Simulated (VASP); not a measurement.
# AlCo3 (Pm-3m) in VASP: a series of runs

AlCo3 is run at these levels: PBEsol; tasks: single point.

Program: VASP 6.6.1. These are calculated values, not measurements. Logs are shortened: lines on timing, memory, paths and dates and some standing lists are left out, and cuts for length are marked.

## (1) The cell of the first run

It takes space group Pm-3m (No. 221, cubic). The conventional cell has a = 3.477 Å, b = 3.477 Å, c = 3.477 Å, α = 90.00°, β = 90.00°, γ = 90.00°. Within 3.2 Å of Al (site symmetry m-3m) lie 12 Co at 2.46 Å. Within 3.2 Å of Co (site symmetry 4/mmm) lie 4 Al at 2.46 Å and 8 Co at 2.46 Å.

## (2) Single point, PBEsol

INCAR reads:

```
  PREC = Accurate
  ENCUT = 520
  EDIFF = 1E-6
  ISMEAR = 0
  SIGMA = 0.1
  LREAL = F
  LASPH = T
  NELM = 100
  ALGO = Normal
  ISIF = 2
  LWAVE = F
  LCHARG = F
  GGA = PS
  NBANDS = 23
```

KPOINTS reads:

```
Automatic mesh
0
Gamma
  12 12 12
```

POSCAR reads:

```
AlCo3
1.0
    3.4769544791      0.0000000000      0.0000000000
    0.0000000000      3.4769544791      0.0000000000
    0.0000000000      0.0000000000      3.4769544791
Al Co
1 3
Direct
    0.0000000000      0.0000000000      0.0000000000
    0.5000000000      0.5000000000      0.0000000000
    0.5000000000      0.0000000000      0.5000000000
    0.0000000000      0.5000000000      0.5000000000
```

Potentials or basis: VASP PAW PBE potentials, release 64 (Al, Co).

On the command line:

```sh
$ cat potpaw_PBE.64/Al/POTCAR potpaw_PBE.64/Co/POTCAR > POTCAR
$ mpirun -np 1 vasp_std > vasp.out
```

OUTCAR:

```text
PREC = Accurate
   ENCUT = 520
   EDIFF = 1E-6
   ISMEAR = 0
   LREAL = F
   LASPH = T
   NELM = 100
   ISIF = 2
   GGA = PS

 ion  position               nearest neighbor table
   1  0.000  0.000  0.000-   2 2.46   3 2.46   4 2.46   3 2.46   4 2.46   2 2.46   4 2.46   4 2.46
                             2 2.46   3 2.46   3 2.46   2 2.46
   2  0.500  0.500  0.000-   1 2.46   3 2.46   4 2.46   3 2.46   4 2.46   1 2.46   3 2.46   3 2.46
                             1 2.46   4 2.46   4 2.46   1 2.46
   3  0.500  0.000  0.500-   1 2.46   2 2.46   4 2.46   1 2.46   2 2.46   2 2.46   4 2.46   2 2.46
                             1 2.46   4 2.46   1 2.46   4 2.46
   4  0.000  0.500  0.500-   1 2.46   2 2.46   3 2.46   1 2.46   2 2.46   1 2.46   3 2.46   1 2.46
                             2 2.46   3 2.46   2 2.46   3 2.46

  LATTYP: Found a simple cubic cell.
 ALAT       =     3.4769544791

  Lattice vectors:

 A1 = (   3.4769544791,   0.0000000000,   0.0000000000)
 A2 = (   0.0000000000,   3.4769544791,   0.0000000000)
 A3 = (   0.0000000000,   0.0000000000,   3.4769544791)

Analysis of symmetry for initial positions (statically):
=====================================================================
 Subroutine PRICEL returns:
 Original cell was already a primitive cell.

 Routine SETGRP: Setting up the symmetry group for a
 simple cubic supercell.

 Subroutine GETGRP returns: Found 48 space group operations
 (whereof 48 operations were pure point group operations)
 out of a pool of 48 trial point group operations.

The static configuration has the point symmetry O_h .

Analysis of symmetry for dynamics (positions and initial velocities):
=====================================================================
 Subroutine PRICEL returns:
 Original cell was already a primitive cell.

 Routine SETGRP: Setting up the symmetry group for a
 simple cubic supercell.

 Subroutine GETGRP returns: Found 48 space group operations
 (whereof 48 operations were pure point group operations)
 out of a pool of 48 trial point group operations.

The dynamic configuration has the point symmetry O_h .

 Subroutine INISYM returns: Found 48 space group operations
 (whereof 48 operations are pure point group operations),
 and found     1 'primitive' translations

----------------------------------------------------------------------------------------

                                     Primitive cell

  volume of cell :      42.0336

  direct lattice vectors                    reciprocal lattice vectors
     3.476954479  0.000000000  0.000000000     0.287608022  0.000000000  0.000000000
     0.000000000  3.476954479  0.000000000     0.000000000  0.287608022  0.000000000
     0.000000000  0.000000000  3.476954479     0.000000000  0.000000000  0.287608022

  length of vectors
     3.476954479  3.476954479  3.476954479     0.287608022  0.287608022  0.287608022

  position of ions in fractional coordinates (direct lattice)
     0.000000000  0.000000000  0.000000000
     0.500000000  0.500000000  0.000000000
     0.500000000  0.000000000  0.500000000
     0.000000000  0.500000000  0.500000000

  ion indices of the primitive-cell ions
   primitive index   ion index
                 1           1
                 2           2
                 3           3
                 4           4

----------------------------------------------------------------------------------------

 KPOINTS: Automatic mesh

Automatic generation of k-mesh.
 Grid dimensions read from file:
 generate k-points for:   12   12   12

 Generating k-lattice:

  Cartesian coordinates                     Fractional coordinates (reciprocal lattice)
     0.023967335  0.000000000  0.000000000     0.083333333  0.000000000  0.000000000
     0.000000000  0.023967335  0.000000000     0.000000000  0.083333333  0.000000000
     0.000000000  0.000000000  0.023967335     0.000000000  0.000000000  0.083333333

  Length of vectors
     0.023967335  0.023967335  0.023967335

  Shift w.r.t. Gamma in fractional coordinates (k-lattice)
     0.000000000  0.000000000  0.000000000

 Subroutine IBZKPT returns following result:
 ===========================================

 Found     84 irreducible k-points:

 Following reciprocal coordinates:
            Coordinates               Weight
  0.000000  0.000000  0.000000      1.000000
  0.083333  0.000000  0.000000      6.000000
  0.166667  0.000000  0.000000      6.000000
  0.250000  0.000000  0.000000      6.000000
  0.333333  0.000000  0.000000      6.000000
  0.416667  0.000000  0.000000      6.000000
[... 16 lines left out ...]
  0.333333  0.333333  0.000000     12.000000
  0.416667  0.333333  0.000000     24.000000
 [... further k-points ...]
   k-points           NKPTS =     84   k-points in BZ     NKDIM =     84   number of bands    NBANDS=     23
   number of dos      NEDOS =    301   number of ions     NIONS =      4
   total plane-waves  NPLWV =  21952
   dimension x,y,z NGX =    28 NGY =   28 NGZ =   28
   dimension x,y,z NGXF=    56 NGYF=   56 NGZF=   56
   ions per type =               1   3
   NGX,Y,Z   is equivalent  to a cutoff of  13.39, 13.39, 13.39 a.u.
   NGXF,Y,Z  is equivalent  to a cutoff of  26.78, 26.78, 26.78 a.u.
 SYSTEM =  unknown system
   PREC   = accura    normal or accurate (medium, high low for compatibility)
   ISTART =      0    job   : 0-new  1-cont  2-samecut
   ICHARG =      2    charge: 1-file 2-atom 10-const
   ISPIN  =      1    spin polarized calculation?
   LNONCOLLINEAR =      F non collinear calculations
   LSORBIT =      F    spin-orbit coupling
   LASPH  =      T    aspherical Exc in radial PAW
   ENCUT  =  520.0 eV  38.22 Ry    6.18 a.u.   6.46  6.46  6.46*2*pi/ulx,y,z
   NELM   =    100;   NELMIN=  2; NELMDL= -5     # of ELM steps
   EDIFF  = 0.1E-05   stopping-criterion for ELM
   LREAL  =      F    real-space projection
   EDIFFG = 0.1E-04   stopping-criterion for IOM
   NSW    =      0    number of steps for IOM
   IBRION =     -1    ionic relax: 0-MD 1-quasi-New 2-CG
   NFREE  =      0    steps in history (QN), initial steepest desc. (CG)
   ISIF   =      2    stress and relaxation
   ISYM   =      2    0-nonsym 1-usesym 2-fastsym
   POTIM  = 0.5000    time-step for ionic-motion
   TEBEG  =    0.0;   TEEND  =   0.0 temperature during run
   PSTRESS=    0.0 pullay stress
   NELECT =      30.0000    total number of electrons
   NUPDOWN=      -1.0000    fix difference up-down
   EMIN   =  10.00;   EMAX   =-10.00  energy-range for DOS
   EFERMI =   0.00;   METHOD = LEGACY
   ISMEAR =     0;   SIGMA  =   0.10  broadening in eV -4-tet -1-fermi 0-gaus
   EFERMI_NEDOS =   21; number of points for ismear=-14 and -15
   IALGO  =     38    algorithm
   IMIX   =      4    mixing-type and parameters
     AMIX     =   0.40;   BMIX     =  1.00
     AMIX_MAG =   1.60;   BMIX_MAG =  1.00
  volume/ion in A,a.u.               =      10.51        70.91
  Fermi-wavevector in a.u.,A,eV,Ry     =   1.463018  2.764703 29.122192  2.140421
  Thomas-Fermi vector in A             =   2.579162
   LORBIT       =      0    0 simple, 1 ext, 2 COOP (PROOUT), +10 PAW based schemes
   GGA     = PS    functional components
   LHFCALC =     F    Hartree Fock is set to
   AEXX    =    0.0000 exact exchange contribution
   IVDW    =     0    specifies the selected vdW correction
   LEPSILON=     F    determine dielectric tensor
   LRPA    =     F    only Hartree local field effects (RPA)
 non-spin polarized calculation
 Gauss-broadening in eV      SIGMA  =   0.10
  energy-cutoff  :      520.00
  volume of cell :       42.03
 maximum number of plane-waves:      1149
 NGX is ok and might be reduce to    28
   NGX = 13   NGY = 13   NGZ = 13

 number of electron      29.9999968 magnetization

 Free energy of the ion-electron system (eV)
  ---------------------------------------------------
  ext. energy  EPLUGINS =         0.00000000
  ---------------------------------------------------
  free energy    TOTEN  =       -27.93694929 eV

  energy without entropy =      -27.90110350  energy(sigma->0) =      -27.91902640

 E-fermi :  10.8291     XC(G=0): -13.3206

 val. band max:       10.8240641375   @ k =   0.4167   0.3333   0.0000
 cond. band min:      10.8297790580   @ k =   0.5000   0.3333   0.1667
 fundamental gap:      0.0057149204
 Fermi energy:        10.8290798153

 k-point     1 :       0.0000    0.0000    0.0000
  band No.  band energies     occupation
      1       0.5870      2.00000
      2       6.1281      2.00000
      3       7.0592      2.00000
      4       7.0592      2.00000
      5       7.5042      2.00000
      6       7.5042      2.00000
[... 15 lines left out ...]
     22      19.4645      0.00000
     23      23.7974      0.00000

 k-point     2 :       0.0833    0.0000    0.0000
  band No.  band energies     occupation
      1       0.6774      2.00000
      2       6.1647      2.00000
      3       7.0045      2.00000
      4       7.1233      2.00000
      5       7.5220      2.00000
      6       7.5220      2.00000
[... 15 lines left out ...]
     22      19.7231      0.00000
     23      23.4757      0.00000

 k-point     3 :       0.1667    0.0000    0.0000
  band No.  band energies     occupation
      1       0.9462      2.00000
      2       6.2347      2.00000
      3       6.8419      2.00000
      4       7.3087      2.00000
      5       7.5732      2.00000
      6       7.5732      2.00000
[... 15 lines left out ...]
     22      20.7177      0.00000
     23      22.3753      0.00000
[... 495 lines left out ...]
 k-point    23 :       0.3333    0.3333    0.0000
  band No.  band energies     occupation
      1       3.2358      2.00000
      2       6.2242      2.00000
      3       6.3313      2.00000
      4       7.5600      2.00000
      5       7.6885      2.00000
      6       8.1038      2.00000
[... 15 lines left out ...]
     22      20.6630      0.00000
     23      21.4515      0.00000

 k-point    24 :       0.4167    0.3333    0.0000
  band No.  band energies     occupation
      1       3.8495      2.00000
      2       5.6071      2.00000
      3       6.5540      2.00000
      4       7.6164      2.00000
      5       7.7319      2.00000
      6       8.2564      2.00000
[... 15 lines left out ...]
     22      19.7729      0.00000
     23      21.7040      0.00000

 [... further k-points ...]
[... 5 lines left out ...]
  --------------------------------------------------------------------------------------
  -------------------------------------------------------------------------------------
  Total        0.7336801      0.7336801      0.7336801      0.0000000      0.0000000      0.0000000
  in kB       27.9653535     27.9653535     27.9653535      0.0000000      0.0000000      0.0000000
  external PRESSURE =      27.9653535 kB  Pullay stress =       0.0000000 kB

 VOLUME and BASIS-vectors are now :
 -----------------------------------------------------------------------------
  energy-cutoff  :      520.00
  volume of cell :       42.03
      direct lattice vectors                 reciprocal lattice vectors
     3.476954479  0.000000000  0.000000000     0.287608022  0.000000000  0.000000000
     0.000000000  3.476954479  0.000000000     0.000000000  0.287608022  0.000000000
     0.000000000  0.000000000  3.476954479     0.000000000  0.000000000  0.287608022

 POSITION                                       TOTAL-FORCE (eV/Angst)
 -----------------------------------------------------------------------------------
      0.00000      0.00000      0.00000         0.000000      0.000000      0.000000
      1.73848      1.73848      0.00000         0.000000      0.000000      0.000000
      1.73848      0.00000      1.73848         0.000000      0.000000      0.000000
      0.00000      1.73848      1.73848         0.000000      0.000000      0.000000
 -----------------------------------------------------------------------------------
    total drift:                                0.000000      0.000000      0.000000

  FREE ENERGIE OF THE ION-ELECTRON SYSTEM (eV)
  ---------------------------------------------------
  free  energy   TOTEN  =       -27.9369492935 eV

  energy  without entropy=      -27.9011035034  energy(sigma->0) =      -27.91902640
```

Run time: 44 s. Hardware: 1 thread of Intel Xeon 6975P-C (Granite Rapids), shared host; peak memory 0.19 GiB.

What came out:

- Free energy: -27.9369 eV
- Pressure: 2.8 GPa
- Band gap on the k mesh: zero (bands 15 and 16 overlap by 1.17 eV)

Caveat: the PAW data sets were made with another functional, which shifts forces and pressure a little; the run has no spin polarisation.

## (3) Single point, PBEsol

This run uses another cell than the first one, of 10.97 Å³/atom.

INCAR reads:

```
PREC     = Accurate       # precision mode
ENCUT    = 520            # plane-wave cutoff, eV
EDIFF    = 1E-6           # SCF threshold, eV
ISMEAR   = 0              # smearing method
SIGMA    = 0.1            # smearing width, eV
LREAL    = False          # projectors in reciprocal space
LASPH    = True           # aspherical terms in the spheres
NELM     = 60             # most SCF steps
ALGO     = Normal         # electronic algorithm
ISIF     = 2              # what is computed and relaxed
LWAVE    = False          # write WAVECAR
LCHARG   = False          # write CHGCAR
GGA      = PS             # functional
NBANDS   = 23             # bands
```

KPOINTS is that of step 2.

POSCAR reads:

```
AlCo3
1.0
    3.5266319691      0.0000000000      0.0000000000
    0.0000000000      3.5266319691      0.0000000000
    0.0000000000      0.0000000000      3.5266319691
Al Co
1 3
Direct
    0.0000000000      0.0000000000      0.0000000000
    0.5000000000      0.5000000000      0.0000000000
    0.5000000000      0.0000000000      0.5000000000
    0.0000000000      0.5000000000      0.5000000000
```

Potentials or basis: VASP PAW PBE potentials, release 64 (Al, Co).

On the command line:

```sh
$ cat potpaw_PBE.64/Al/POTCAR potpaw_PBE.64/Co/POTCAR > POTCAR
$ mpirun -np 1 vasp_std > vasp.out
```

Run time: 37 s. Hardware: 1 thread of Intel Xeon 6975P-C (Granite Rapids), shared host; peak memory 0.2 GiB.

The run converged. Its results:

| Property | Result |
| --- | --- |
| Free energy | -27.9132 eV |
| Pressure | -6.5 GPa |
| Band gap on the k mesh | zero (bands 15 and 16 overlap by 1.09 eV) |

Levels at points of the mesh, in eV from the Fermi level:
```
           k point  band 12  band 13  band 14  band 15  band 16  band 17  band 18  band 19
(0.00, 0.00, 0.00)     0.07     0.55     0.78     0.78     0.78     1.08     1.08     1.08
(0.50, 0.00, 0.00)    -0.71    -0.62    -0.62    -0.44     0.15     0.78     6.13     6.13
(0.50, 0.50, 0.00)    -0.82    -0.82    -0.74    -0.32    -0.31     0.00     1.71     1.71
(0.50, 0.50, 0.50)    -0.84    -0.84    -0.44    -0.44    -0.03     0.56     0.56     0.56
```

Caveat: the cell stands under tension; the PAW data sets were made with another functional, which shifts forces and pressure a little; the run has no spin polarisation. Spin polarisation is off, so any magnetic state and its effect on volume and gap are missing.
